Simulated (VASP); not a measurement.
# Rb (I4/mmm) in VASP: further runs, part 2 of 3

VASP 6.6.1. Earlier steps stand in the parts before.

## (3) Single point, PBEsol

INCAR reads:

```
PREC = Accurate ; ENCUT = 500
EDIFF = 1E-6 ; ISMEAR = -1
SIGMA = 0.05 ; LREAL = False
LASPH = True ; NELM = 120
ALGO = Normal ; ISIF = 2
LWAVE = False ; LCHARG = False
GGA = PS ; NBANDS = 10
GGA_COMPAT = False
```

KPOINTS reads:

```
Automatic mesh
0
Gamma
  9 9 9
```

POSCAR reads:

```
Rb
1.0
   -3.0529936667      3.0529936667      2.5575078044
    3.0529936667     -3.0529936667      2.5575078044
    3.0529936667      3.0529936667     -2.5575078044
Rb
1
Direct
    0.0000000000      0.0000000000      0.0000000000
```

Potentials or basis: VASP PAW PBE potentials, release 64 (Rb_sv).

The run is started by

```sh
$ cat potpaw_PBE.64/Rb_sv/POTCAR > POTCAR
$ mpirun -np 1 vasp_std > vasp.out
```

OUTCAR:

```text
PREC = Accurate
   ENCUT = 500
   EDIFF = 1E-6
   ISMEAR = -1
   LREAL = False
   LASPH = True
   NELM = 120
   ISIF = 2
   GGA = PS

 ion  position               nearest neighbor table
   1  0.000  0.000  0.000-

  LATTYP: Found a body centered tetragonal cell.
 ALAT       =     6.1059873334
 C/A-ratio  =     0.8377049164

  Lattice vectors:

 A1 = (  -3.0529936667,   3.0529936667,   2.5575078044)
 A2 = (   3.0529936667,  -3.0529936667,   2.5575078044)
 A3 = (   3.0529936667,   3.0529936667,  -2.5575078044)

Analysis of symmetry for initial positions (statically):
=====================================================================
 Subroutine PRICEL returns:
 Original cell was already a primitive cell.

 Routine SETGRP: Setting up the symmetry group for a
 body centered tetragonal supercell.

 Subroutine GETGRP returns: Found 16 space group operations
 (whereof 16 operations were pure point group operations)
 out of a pool of 16 trial point group operations.

The static configuration has the point symmetry D_4h.

Analysis of symmetry for dynamics (positions and initial velocities):
=====================================================================
 Subroutine PRICEL returns:
 Original cell was already a primitive cell.

 Routine SETGRP: Setting up the symmetry group for a
 body centered tetragonal supercell.

 Subroutine GETGRP returns: Found 16 space group operations
 (whereof 16 operations were pure point group operations)
 out of a pool of 16 trial point group operations.

The dynamic configuration has the point symmetry D_4h.

 Subroutine INISYM returns: Found 16 space group operations
 (whereof 16 operations are pure point group operations),
 and found     1 'primitive' translations

----------------------------------------------------------------------------------------

                                     Primitive cell

  volume of cell :      95.3518

  direct lattice vectors                    reciprocal lattice vectors
    -3.052993667  3.052993667  2.557507804     0.000000000  0.163773677  0.195502825
     3.052993667 -3.052993667  2.557507804     0.163773677  0.000000000  0.195502825
     3.052993667  3.052993667 -2.557507804     0.163773677  0.163773677  0.000000000

  length of vectors
     5.018205539  5.018205539  5.018205539     0.255035629  0.255035629  0.231610956

  position of ions in fractional coordinates (direct lattice)
     0.000000000  0.000000000  0.000000000

  ion indices of the primitive-cell ions
   primitive index   ion index
                 1           1

----------------------------------------------------------------------------------------

 KPOINTS: Automatic mesh

Automatic generation of k-mesh.
 Grid dimensions read from file:
 generate k-points for:    9    9    9

 Generating k-lattice:

  Cartesian coordinates                     Fractional coordinates (reciprocal lattice)
     0.000000000  0.018197075  0.021722536     0.111111111  0.000000000  0.000000000
     0.018197075  0.000000000  0.021722536     0.000000000  0.111111111  0.000000000
     0.018197075  0.018197075  0.000000000     0.000000000  0.000000000  0.111111111

  Length of vectors
     0.028337292  0.028337292  0.025734551

  Shift w.r.t. Gamma in fractional coordinates (k-lattice)
     0.000000000  0.000000000  0.000000000

 Subroutine IBZKPT returns following result:
 ===========================================

 Found     75 irreducible k-points:

 Following reciprocal coordinates:
            Coordinates               Weight
  0.000000  0.000000  0.000000      1.000000
  0.111111  0.000000 -0.000000      8.000000
  0.222222  0.000000 -0.000000      8.000000
  0.333333  0.000000 -0.000000      8.000000
  0.444444  0.000000 -0.000000      8.000000
  0.111111  0.111111 -0.000000      8.000000
[... 16 lines left out ...]
 -0.333333  0.333333  0.000000      4.000000
  0.444444  0.444444 -0.000000      8.000000
 [... further k-points ...]
   k-points           NKPTS =     75   k-points in BZ     NKDIM =     75   number of bands    NBANDS=     10
   number of dos      NEDOS =    301   number of ions     NIONS =      1
   total plane-waves  NPLWV =  64000
   dimension x,y,z NGX =    40 NGY =   40 NGZ =   40
   dimension x,y,z NGXF=    80 NGYF=   80 NGZF=   80
   ions per type =               1
   NGX,Y,Z   is equivalent  to a cutoff of  13.25, 13.25, 13.25 a.u.
   NGXF,Y,Z  is equivalent  to a cutoff of  26.50, 26.50, 26.50 a.u.
 SYSTEM =  unknown system
   PREC   = accura    normal or accurate (medium, high low for compatibility)
   ISTART =      0    job   : 0-new  1-cont  2-samecut
   ICHARG =      2    charge: 1-file 2-atom 10-const
   ISPIN  =      1    spin polarized calculation?
   LNONCOLLINEAR =      F non collinear calculations
   LSORBIT =      F    spin-orbit coupling
   LASPH  =      T    aspherical Exc in radial PAW
   ENCUT  =  500.0 eV  36.75 Ry    6.06 a.u.   9.15  9.15  9.15*2*pi/ulx,y,z
   NELM   =    120;   NELMIN=  2; NELMDL= -5     # of ELM steps
   EDIFF  = 0.1E-05   stopping-criterion for ELM
   LREAL  =      F    real-space projection
[... 7 lines left out ...]
   TEBEG  =    0.0;   TEEND  =   0.0 temperature during run
   PSTRESS=    0.0 pullay stress
   NELECT =       9.0000    total number of electrons
   NUPDOWN=      -1.0000    fix difference up-down
   EMIN   =  10.00;   EMAX   =-10.00  energy-range for DOS
   EFERMI =   0.00;   METHOD = LEGACY
   ISMEAR =    -1;   SIGMA  =   0.05  broadening in eV -4-tet -1-fermi 0-gaus
   EFERMI_NEDOS =   21; number of points for ismear=-14 and -15
   IALGO  =     38    algorithm
   IMIX   =      4    mixing-type and parameters
     AMIX     =   0.40;   BMIX     =  1.00
     AMIX_MAG =   1.60;   BMIX_MAG =  1.00
  volume/ion in A,a.u.               =      95.35       643.47
  Fermi-wavevector in a.u.,A,eV,Ry     =   0.745383  1.408569  7.559338  0.555596
  Thomas-Fermi vector in A             =   1.840957
   LORBIT       =      0    0 simple, 1 ext, 2 COOP (PROOUT), +10 PAW based schemes
   GGA     = PS    functional components
   LHFCALC =     F    Hartree Fock is set to
   AEXX    =    0.0000 exact exchange contribution
   IVDW    =     0    specifies the selected vdW correction
   LEPSILON=     F    determine dielectric tensor
   LRPA    =     F    only Hartree local field effects (RPA)
 non-spin polarized calculation
  energy-cutoff  :      500.00
  volume of cell :       95.35
 maximum number of plane-waves:      2440
 NGX is ok and might be reduce to    40

 number of electron       9.0000000 magnetization

 Free energy of the ion-electron system (eV)
  ---------------------------------------------------
  ext. energy  EPLUGINS =         0.00000000
  ---------------------------------------------------
  free energy    TOTEN  =        -1.01875118 eV

  energy without entropy =       -1.01328961  energy(sigma->0) =       -1.01602039

 E-fermi :  -0.1173     XC(G=0):  -5.4050

 val. band max:       -0.2352646360   @ k =  -0.4444   0.4444   0.1111
 cond. band min:      -0.0978480621   @ k =  -0.3333   0.3333   0.3333
 fundamental gap:      0.1374165738
 Fermi energy:        -0.1173126054

 k-point     1 :       0.0000    0.0000    0.0000
  band No.  band energies     occupation
      1     -29.0411      2.00000
      2     -13.0926      2.00000
      3     -13.0926      2.00000
      4     -13.0891      2.00000
      5      -2.0641      2.00000
      6       2.9386      0.00000
      7       3.7646      0.00000
      8       3.9011      0.00000
      9       3.9011      0.00000
     10       4.9944      0.00000

 k-point     2 :       0.1111    0.0000   -0.0000
  band No.  band energies     occupation
      1     -29.0406      2.00000
      2     -13.1009      2.00000
      3     -13.0959      2.00000
      4     -13.0924      2.00000
      5      -1.9133      2.00000
      6       2.9130      0.00000
      7       3.4695      0.00000
      8       3.7726      0.00000
      9       3.8957      0.00000
     10       4.7185      0.00000
[... 274 lines left out ...]
 k-point    24 :       0.4444    0.4444   -0.0000
  band No.  band energies     occupation
      1     -29.0380      2.00000
      2     -13.1692      2.00000
      3     -13.1138      2.00000
      4     -13.0915      2.00000
      5       0.0000      0.17459
      6       0.4064      0.00006
      7       2.8247      0.00000
      8       3.6216      0.00000
      9       4.5004      0.00000
     10       5.3141      0.00000

 [... further k-points ...]

------------------------ aborting loop because EDIFF is reached ----------------------------------------

  FORCE on cell =-STRESS in cart. coord.  units (eV):
  Direction    XX          YY          ZZ          XY          YZ          ZX
  --------------------------------------------------------------------------------------
  -------------------------------------------------------------------------------------
  Total       -0.1766737     -0.1766737     -0.0602097      0.0000000     -0.0000000      0.0000000
  in kB       -2.9686132     -2.9686132     -1.0116912      0.0000000     -0.0000000      0.0000000
  external PRESSURE =      -2.3163059 kB  Pullay stress =       0.0000000 kB

 VOLUME and BASIS-vectors are now :
 -----------------------------------------------------------------------------
  energy-cutoff  :      500.00
  volume of cell :       95.35
      direct lattice vectors                 reciprocal lattice vectors
    -3.052993667  3.052993667  2.557507804     0.000000000  0.163773677  0.195502825
     3.052993667 -3.052993667  2.557507804     0.163773677  0.000000000  0.195502825
     3.052993667  3.052993667 -2.557507804     0.163773677  0.163773677  0.000000000

 POSITION                                       TOTAL-FORCE (eV/Angst)
 -----------------------------------------------------------------------------------
      0.00000      0.00000      0.00000         0.000000      0.000000      0.000000
 -----------------------------------------------------------------------------------
    total drift:                                0.000000      0.000000     -0.000000

  FREE ENERGIE OF THE ION-ELECTRON SYSTEM (eV)
  ---------------------------------------------------
  free  energy   TOTEN  =        -1.0187511778 eV

  energy  without entropy=       -1.0132896072  energy(sigma->0) =       -1.01602039
```

OSZICAR:

```text
N       E                     dE             d eps       ncg     rms          rms(c)
DAV:   1     0.432203073996E+02    0.43220E+02   -0.32940E+03  1500   0.642E+02
DAV:   2     0.191825563266E+01   -0.41302E+02   -0.40458E+02  1642   0.124E+02
DAV:   3    -0.878607735169E+00   -0.27969E+01   -0.27877E+01  1962   0.327E+01
DAV:   4    -0.101641772164E+01   -0.13781E+00   -0.13742E+00  2124   0.616E+00
DAV:   5    -0.101837662594E+01   -0.19589E-02   -0.19588E-02  2056   0.744E-01    0.101E+00
DAV:   6    -0.101826666514E+01    0.10996E-03   -0.21253E-03  2176   0.264E-01    0.604E-01
DAV:   7    -0.101865832031E+01   -0.39166E-03   -0.33995E-03  2096   0.336E-01    0.488E-02
DAV:   8    -0.101874285916E+01   -0.84539E-04   -0.12449E-04  1776   0.926E-02    0.184E-02
DAV:   9    -0.101875147864E+01   -0.86195E-05   -0.11531E-05  2180   0.254E-02    0.609E-03
DAV:  10    -0.101875117782E+01    0.30082E-06   -0.31521E-06  1812   0.984E-03
   1 F= -.10187512E+01 E0= -.10160204E+01  d E =-.546157E-02
```

stdout:

```text
POSCAR found type information on POSCAR Rb
 POSCAR found :  1 types and       1 ions
 scaLAPACK will be used
 -----------------------------------------------------------------------------
|                                                                             |
|                                                                             |
|     You enforced a specific xc type in the INCAR file but a different       |
|     I HOPE YOU KNOW WHAT YOU ARE DOING!                                     |
|                                                                             |
 -----------------------------------------------------------------------------

 LDA part: xc-table for (Slater+PW92), standard interpolation
 POSCAR, INCAR and KPOINTS ok, starting setup
 FFT: planning ... GRIDC
 FFT: planning ... GRID_SOFT
 FFT: planning ... GRID
 WAVECAR not read
 entering main loop
```

It took 41 s on 1 thread of Intel Xeon 8481C, shared host; peak memory 0.26 GiB.

What came out:

```
Free energy            : -1.0188 eV
Pressure               : -0.2 GPa
Band gap on the k mesh : zero (an odd number of electrons rules out a gap without spin polarisation)
```

Levels at points of the mesh, in eV from the Fermi level:
```csv
k point,band 3,band 4,band 5,band 6,band 7,band 8
"(0.00, 0.00, 0.00)",-12.98,-12.97,-1.95,3.06,3.88,4.02
```

Caveat: the PAW data sets were made with another functional, which shifts forces and pressure a little.

## (4) Single point, PBEsol

INCAR reads:

```
PREC = Accurate ; ENCUT = 500
EDIFF = 1E-6 ; ISMEAR = -1
SIGMA = 0.05 ; LREAL = F
LASPH = T ; NELM = 120
ALGO = Normal ; ISIF = 2
LWAVE = F ; LCHARG = F
GGA = PS ; NBANDS = 10
GGA_COMPAT = F
```

KPOINTS reads:

```
regular mesh
0
Gamma
  9 9 9
```

POSCAR reads:

```
Rb
1.0
   -3.1022355000      3.1022355000      2.4769614512
    3.1022355000     -3.1022355000      2.4769614512
    3.1022355000      3.1022355000     -2.4769614512
Rb
1
Direct
    0.0000000000      0.0000000000      0.0000000000
```

The run is started by

```sh
$ cat potpaw_PBE.64/Rb_sv/POTCAR > POTCAR
$ mpirun -np 1 vasp_std > vasp.out
```

It took 44 s on 1 thread of Intel Xeon 8481C, shared host; peak memory 0.26 GiB.

Results (log left out):

```yaml
Free_energy: -1.0137 eV
Pressure: -0.2 GPa
Band_gap_on_the_k_mesh: zero (an odd number of electrons rules out a gap without spin polarisation)
```

Stress tensor (GPa, compression positive):
```
-0.33  0.00  0.00
 0.00 -0.33  0.00
 0.00  0.00  0.01
```

Levels at points of the mesh, in eV from the Fermi level:
```tsv
k point	band 1	band 2	band 3	band 4	band 5	band 6	band 7	band 8	band 9	band 10
(0.00, 0.00, 0.00)	-28.92	-12.98	-12.98	-12.97	-1.94	2.92	3.71	4.18	4.18	5.25
```

Caveat: the PAW data sets were made with another functional, which shifts forces and pressure a little.

(Continued in part 3 of 3.)

The gap in the log of VASP goes by the Fermi energy; the results here count the filled bands.